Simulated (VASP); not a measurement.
# Ru6F in VASP: notebook

Runs on Ru6F. Level: PBE. Tasks: single point.

Everything below comes from runs of VASP 6.6.1. Logs are shortened: lines on timing, memory, paths and dates and some standing lists are left out, and cuts for length are marked.

## (1) The cell of the first run

The cell holds a slab with vacuum, 7 atoms: a = 2.720 Å, b = 4.297 Å, c = 20.838 Å, α = 90.00°, β = 90.00°, γ = 90.00°.

## (2) Single point, PBE

Input file INCAR:

```
ALGO = Normal
DIPOL = 0.5 0.5 0.352
EDIFF = 1E-6
ENCUT = 520
GGA = PE
IDIPOL = 3
ISIF = 2
ISMEAR = 0
LASPH = T
LCHARG = F
LDIPOL = T
LREAL = F
LWAVE = F
NBANDS = 54
NELM = 100
PREC = Accurate
SIGMA = 0.1
```

Input file KPOINTS:

```
k-points
0
Gamma
  10 6 1
```

Input file POSCAR:

```
Ru6F
1.0
    2.7197977462      0.0000000000      0.0000000000
    0.0000000000      4.2966597640      0.0000000000
    0.0000000000      0.0000000000     20.8383397922
Ru F
6 1
Direct
    0.0000000000      0.7500000000      0.1919538716
    0.5000000000      0.2500000000      0.2296314404
    0.5000000000      0.7500000000      0.3049865779
    0.0000000000      0.2500000000      0.3407382308
    0.0000000000      0.7500000000      0.4168575090
    0.5000000000      0.2500000000      0.4481326193
    0.5000000000      0.4500000000      0.5294143968
```

Potentials or basis: VASP PAW PBE potentials, release 64 (Ru_pv, F).

On the command line:

```
cat potpaw_PBE.64/Ru_pv/POTCAR potpaw_PBE.64/F/POTCAR > POTCAR
mpirun -np 1 vasp_std > vasp.out
```

OUTCAR:

```text
EDIFF = 1E-6
   ENCUT = 520
   GGA = PE
   ISIF = 2
   ISMEAR = 0
   LASPH = T
   LREAL = F
   NELM = 100
   PREC = Accurate

 ion  position               nearest neighbor table
   1  0.000  0.750  0.192-   2 2.66   2 2.66   2 2.66   2 2.66   3 2.72   3 2.72
   2  0.500  0.250  0.230-   3 2.66   3 2.66   1 2.66   1 2.66   1 2.66   1 2.66   4 2.69   4 2.69

   3  0.500  0.750  0.305-   4 2.65   4 2.65   4 2.65   4 2.65   2 2.66   2 2.66   5 2.70   5 2.70
                             1 2.72   1 2.72
   4  0.000  0.250  0.341-   6 2.62   6 2.62   3 2.65   3 2.65   3 2.65   3 2.65   5 2.67   5 2.67
                             2 2.69   2 2.69
   5  0.000  0.750  0.417-   6 2.62   6 2.62   6 2.62   6 2.62   4 2.67   4 2.67   3 2.70   3 2.70

   6  0.500  0.250  0.448-   7 1.90   4 2.62   4 2.62   5 2.62   5 2.62   5 2.62   5 2.62
   7  0.500  0.450  0.529-   6 1.90

  LATTYP: Found a simple orthorhombic cell.
 ALAT       =     2.7197977462
 B/A-ratio  =     1.5797717937
 C/A-ratio  =     7.6617240460

  Lattice vectors:

 A1 = (   2.7197977462,   0.0000000000,   0.0000000000)
 A2 = (   0.0000000000,   4.2966597640,   0.0000000000)
 A3 = (   0.0000000000,   0.0000000000,  20.8383397922)

Analysis of symmetry for initial positions (statically):
=====================================================================
 Subroutine PRICEL returns:
 Original cell was already a primitive cell.

 Routine SETGRP: Setting up the symmetry group for a
 simple orthorhombic supercell.

 Subroutine GETGRP returns: Found  2 space group operations
 (whereof  2 operations were pure point group operations)
 out of a pool of  8 trial point group operations.

The static configuration has the point symmetry C_1h.

Analysis of symmetry for dynamics (positions and initial velocities):
=====================================================================
 Subroutine PRICEL returns:
 Original cell was already a primitive cell.

 Routine SETGRP: Setting up the symmetry group for a
 simple orthorhombic supercell.

 Subroutine GETGRP returns: Found  2 space group operations
 (whereof  2 operations were pure point group operations)
 out of a pool of  8 trial point group operations.

The dynamic configuration has the point symmetry C_1h.

 Subroutine INISYM returns: Found  2 space group operations
 (whereof  2 operations are pure point group operations),
 and found     1 'primitive' translations

----------------------------------------------------------------------------------------

                                     Primitive cell

  volume of cell :     243.5178

  direct lattice vectors                    reciprocal lattice vectors
     2.719797746  0.000000000  0.000000000     0.367674398  0.000000000  0.000000000
     0.000000000  4.296659764  0.000000000     0.000000000  0.232738931  0.000000000
     0.000000000  0.000000000 20.838339792     0.000000000  0.000000000  0.047988468

  length of vectors
     2.719797746  4.296659764 20.838339792     0.367674398  0.232738931  0.047988468

  position of ions in fractional coordinates (direct lattice)
     0.000000000  0.750000000  0.191953872
     0.500000000  0.250000000  0.229631440
     0.500000000  0.750000000  0.304986578
     0.000000000  0.250000000  0.340738231
     0.000000000  0.750000000  0.416857509
     0.500000000  0.250000000  0.448132619
     0.500000000  0.450000000  0.529414397

  ion indices of the primitive-cell ions
   primitive index   ion index
                 1           1
                 2           2
                 3           3
                 4           4
                 5           5
                 6           6
                 7           7

----------------------------------------------------------------------------------------

 KPOINTS: k-points

Automatic generation of k-mesh.
 Grid dimensions read from file:
 generate k-points for:   10    6    1

 Generating k-lattice:

  Cartesian coordinates                     Fractional coordinates (reciprocal lattice)
     0.036767440  0.000000000  0.000000000     0.100000000  0.000000000  0.000000000
     0.000000000  0.038789822  0.000000000     0.000000000  0.166666667  0.000000000
     0.000000000  0.000000000  0.047988468     0.000000000  0.000000000  1.000000000

  Length of vectors
     0.036767440  0.038789822  0.047988468

  Shift w.r.t. Gamma in fractional coordinates (k-lattice)
     0.000000000  0.000000000  0.000000000

 Subroutine IBZKPT returns following result:
 ===========================================

 Found     24 irreducible k-points:

 Following reciprocal coordinates:
            Coordinates               Weight
  0.000000  0.000000  0.000000      1.000000
  0.100000  0.000000  0.000000      2.000000
  0.200000  0.000000  0.000000      2.000000
  0.300000  0.000000  0.000000      2.000000
  0.400000  0.000000  0.000000      2.000000
  0.500000  0.000000  0.000000      1.000000
[... 16 lines left out ...]
  0.400000  0.500000  0.000000      2.000000
  0.500000  0.500000  0.000000      1.000000
   k-points           NKPTS =     24   k-points in BZ     NKDIM =     24   number of bands    NBANDS=     54
   number of dos      NEDOS =    301   number of ions     NIONS =      7
   total plane-waves  NPLWV = 102400
   dimension x,y,z NGX =    20 NGY =   32 NGZ =  160
   dimension x,y,z NGXF=    40 NGYF=   64 NGZF=  320
   ions per type =               6   1
   NGX,Y,Z   is equivalent  to a cutoff of  12.22, 12.38, 12.76 a.u.
   NGXF,Y,Z  is equivalent  to a cutoff of  24.45, 24.76, 25.53 a.u.
 SYSTEM =  unknown system
   PREC   = accura    normal or accurate (medium, high low for compatibility)
   ISTART =      0    job   : 0-new  1-cont  2-samecut
   ICHARG =      2    charge: 1-file 2-atom 10-const
   ISPIN  =      1    spin polarized calculation?
   LNONCOLLINEAR =      F non collinear calculations
   LSORBIT =      F    spin-orbit coupling
   LASPH  =      T    aspherical Exc in radial PAW
   ENCUT  =  520.0 eV  38.22 Ry    6.18 a.u.   5.06  7.99 38.75*2*pi/ulx,y,z
   NELM   =    100;   NELMIN=  2; NELMDL= -5     # of ELM steps
   EDIFF  = 0.1E-05   stopping-criterion for ELM
   LREAL  =      F    real-space projection
   EDIFFG = 0.1E-04   stopping-criterion for IOM
   NSW    =      0    number of steps for IOM
   IBRION =     -1    ionic relax: 0-MD 1-quasi-New 2-CG
   NFREE  =      0    steps in history (QN), initial steepest desc. (CG)
   ISIF   =      2    stress and relaxation
   ISYM   =      2    0-nonsym 1-usesym 2-fastsym
   POTIM  = 0.5000    time-step for ionic-motion
   TEBEG  =    0.0;   TEEND  =   0.0 temperature during run
   PSTRESS=    0.0 pullay stress
   NELECT =      91.0000    total number of electrons
   NUPDOWN=      -1.0000    fix difference up-down
   EMIN   =  10.00;   EMAX   =-10.00  energy-range for DOS
   EFERMI =   0.00;   METHOD = LEGACY
   ISMEAR =     0;   SIGMA  =   0.10  broadening in eV -4-tet -1-fermi 0-gaus
   EFERMI_NEDOS =   21; number of points for ismear=-14 and -15
   IALGO  =     38    algorithm
   IMIX   =      4    mixing-type and parameters
     AMIX     =   0.40;   BMIX     =  1.00
     AMIX_MAG =   1.60;   BMIX_MAG =  1.00
  volume/ion in A,a.u.               =      34.79       234.76
  Fermi-wavevector in a.u.,A,eV,Ry     =   1.179175  2.228318 18.918283  1.390455
  Thomas-Fermi vector in A             =   2.315491
   LORBIT       =      0    0 simple, 1 ext, 2 COOP (PROOUT), +10 PAW based schemes
   GGA     = PE    functional components
   LHFCALC =     F    Hartree Fock is set to
   AEXX    =    0.0000 exact exchange contribution
   IVDW    =     0    specifies the selected vdW correction
   LEPSILON=     F    determine dielectric tensor
   LRPA    =     F    only Hartree local field effects (RPA)
 non-spin polarized calculation
 Gauss-broadening in eV      SIGMA  =   0.10
  energy-cutoff  :      520.00
  volume of cell :      243.52
 maximum number of plane-waves:      6614
   NGX = 11   NGY = 15   NGZ = 77

 dipolmoment           0.000000      0.000000     -0.021539 electrons x Angstroem

 number of electron      91.0000034 magnetization

 dipolmoment           0.000000      0.000000      0.174277 electrons x Angstroem

 Free energy of the ion-electron system (eV)
  ---------------------------------------------------
  ext. energy  EPLUGINS =         0.00000000
  ---------------------------------------------------
  free energy    TOTEN  =       -55.65015793 eV

  energy without entropy =      -55.61291284  energy(sigma->0) =      -55.63153539

 E-fermi :   0.5940     XC(G=0):  -6.0291

 val. band max:        0.5927976799   @ k =   0.3000   0.0000   0.0000
 cond. band min:       0.5966357613   @ k =   0.3000   0.1667   0.0000
 fundamental gap:      0.0038380814
 Fermi energy:         0.5940352671

 k-point     1 :       0.0000    0.0000    0.0000
  band No.  band energies     occupation
      1     -43.1103      2.00000
      2     -42.9868      2.00000
      3     -42.8379      2.00000
      4     -42.7067      2.00000
      5     -42.5489      2.00000
      6     -42.4782      2.00000
[... 46 lines left out ...]
     53       1.9967      0.00000
     54       2.4414      0.00000

 k-point     2 :       0.1000    0.0000    0.0000
  band No.  band energies     occupation
      1     -43.0887      2.00000
      2     -42.9702      2.00000
      3     -42.8194      2.00000
      4     -42.6966      2.00000
      5     -42.5398      2.00000
      6     -42.5200      2.00000
[... 46 lines left out ...]
     53       2.2483      0.00000
     54       2.3314      0.00000

 k-point     3 :       0.2000    0.0000    0.0000
  band No.  band energies     occupation
      1     -43.0326      2.00000
      2     -42.9240      2.00000
      3     -42.7709      2.00000
      4     -42.6769      2.00000
      5     -42.6220      2.00000
      6     -42.5515      2.00000
[... 46 lines left out ...]
     53       2.1228      0.00000
     54       2.2793      0.00000
[... 1084 lines left out ...]
 k-point    23 :       0.4000    0.5000    0.0000
  band No.  band energies     occupation
      1     -43.0456      2.00000
      2     -42.9711      2.00000
      3     -42.9647      2.00000
      4     -42.8844      2.00000
      5     -42.7270      2.00000
      6     -42.6380      2.00000
[... 46 lines left out ...]
     53       3.2680      0.00000
     54       3.4056      0.00000

 k-point    24 :       0.5000    0.5000    0.0000
  band No.  band energies     occupation
      1     -43.0802      2.00000
      2     -43.0092      2.00000
      3     -42.9791      2.00000
      4     -42.9213      2.00000
      5     -42.7282      2.00000
      6     -42.6420      2.00000
[... 46 lines left out ...]
     53       4.0301      0.00000
     54       4.1723      0.00000

------------------------ aborting loop because EDIFF is reached ----------------------------------------

 vacuum level on the upper side and lower side of the slab       (xc-potential included)         1.172        -1.449

  FORCE on cell =-STRESS in cart. coord.  units (eV):
  Direction    XX          YY          ZZ          XY          YZ          ZX
  --------------------------------------------------------------------------------------
  -------------------------------------------------------------------------------------
  Total       -2.6246395     -3.0686994     -0.7713563      0.0000000     -0.4794564      0.0000000
  in kB      -17.2682990    -20.1899034     -5.0749866      0.0000000     -3.1544889      0.0000000
  external PRESSURE =     -14.1777296 kB  Pullay stress =       0.0000000 kB

 VOLUME and BASIS-vectors are now :
 -----------------------------------------------------------------------------
  energy-cutoff  :      520.00
  volume of cell :      243.52
      direct lattice vectors                 reciprocal lattice vectors
     2.719797746  0.000000000  0.000000000     0.367674398  0.000000000  0.000000000
     0.000000000  4.296659764  0.000000000     0.000000000  0.232738931  0.000000000
     0.000000000  0.000000000 20.838339792     0.000000000  0.000000000  0.047988468

 POSITION                                       TOTAL-FORCE (eV/Angst)
 -----------------------------------------------------------------------------------
      0.00000      3.22249      4.00000         0.000000     -0.000513      1.006574
      1.35990      1.07416      4.78514         0.000000     -0.026264     -0.726995
      1.35990      3.22249      6.35541         0.000000     -0.092081     -0.187965
      0.00000      1.07416      7.10042         0.000000      0.113072     -0.049566
      0.00000      3.22249      8.68662         0.000000      0.799126     -0.856820
      1.35990      1.07416      9.33834         0.000000     -0.730338      0.716000
      1.35990      1.93350     11.03212         0.000000     -0.063002      0.098771
 -----------------------------------------------------------------------------------
    total drift:                               -0.000000     -0.000923      0.000394

  FREE ENERGIE OF THE ION-ELECTRON SYSTEM (eV)
  ---------------------------------------------------
  free  energy   TOTEN  =       -55.6501579283 eV

  energy  without entropy=      -55.6129128425  energy(sigma->0) =      -55.63153539

 vacuum level on the upper side and lower side of the slab         7.862         5.160
```

Wall time 5 min (1 thread of Intel Xeon 6975P-C (Granite Rapids), shared host); peak memory 0.44 GiB.

Results:

| Property | Result |
| --- | --- |
| Free energy | -55.6502 eV |
| Largest force | 1.172 eV/Å |
| Band gap on the k mesh | zero (an odd number of electrons rules out a gap without spin polarisation) |

Forces in eV/Å, atoms in the order of the input:
```
Ru   0.000 -0.001  1.007
Ru   0.000 -0.026 -0.727
Ru   0.000 -0.092 -0.188
Ru   0.000  0.113 -0.050
Ru   0.000  0.799 -0.857
Ru   0.000 -0.730  0.716
F    0.000 -0.063  0.099
```

## (3) Single point, PBE

Input file INCAR:

```
PREC = Accurate ; ENCUT = 520
EDIFF = 1E-6 ; ISMEAR = 0
SIGMA = 0.1 ; LREAL = F
LASPH = T ; NELM = 100
ALGO = Normal ; ISIF = 2
LWAVE = F ; LCHARG = T
LDIPOL = T ; IDIPOL = 3
DIPOL = 0.5 0.5 0.352 ; GGA = PE
LELF = T ; LVHAR = T
LVACPOTAV = T ; NBANDS = 54
```

Input file KPOINTS:

```
Automatic mesh
0
Gamma
  10 6 1
```

POSCAR: that of step 2 with these lines changed.

```diff
@@ -14,2 +14,2 @@
     0.5000000000      0.2500000000      0.4481326193
-    0.5000000000      0.4500000000      0.5294143968
+    0.8333333333      0.2500000000      0.5308992511
```

Potentials or basis: VASP PAW PBE potentials, release 64 (Ru_pv, F).

On the command line:

```
cat potpaw_PBE.64/Ru_pv/POTCAR potpaw_PBE.64/F/POTCAR > POTCAR
mpirun -np 1 vasp_std > vasp.out
```

It took 4.8 min on 1 thread of Intel Xeon 6975P-C (Granite Rapids), shared host; peak memory 0.44 GiB.

It converged, with:

- Free energy: -55.5328 eV
- Largest force: 1.078 eV/Å
- Band gap on the k mesh: zero (an odd number of electrons rules out a gap without spin polarisation)

Forces on the atoms (eV/Å):
```
Ru  -0.013  0.000  1.035
Ru  -0.031  0.000 -0.845
Ru   0.003  0.000 -0.153
Ru  -0.377  0.000 -0.373
Ru   0.366  0.000 -0.813
Ru  -0.206  0.000  1.058
F    0.257  0.000  0.091
```

Levels at points of the mesh, in eV from the Fermi level:
```
           k point  band 43  band 44  band 45  band 46  band 47  band 48  band 49  band 50
(0.00, 0.00, 0.00)    -1.38    -1.22    -0.88    -0.64    -0.43    -0.28    -0.05     0.85
(0.50, 0.00, 0.00)    -0.10     0.11     0.17     0.58     0.98     1.29     1.41     1.65
(0.00, 0.50, 0.00)    -1.12    -0.74    -0.26     0.14     0.18     0.40     0.42     0.58
(0.50, 0.50, 0.00)    -0.06     0.48     0.58     0.68     1.10     1.24     1.32     1.35
```

(Continued in part 2 of 2.)

The gap in the log of VASP goes by the Fermi energy; the results here count the filled bands.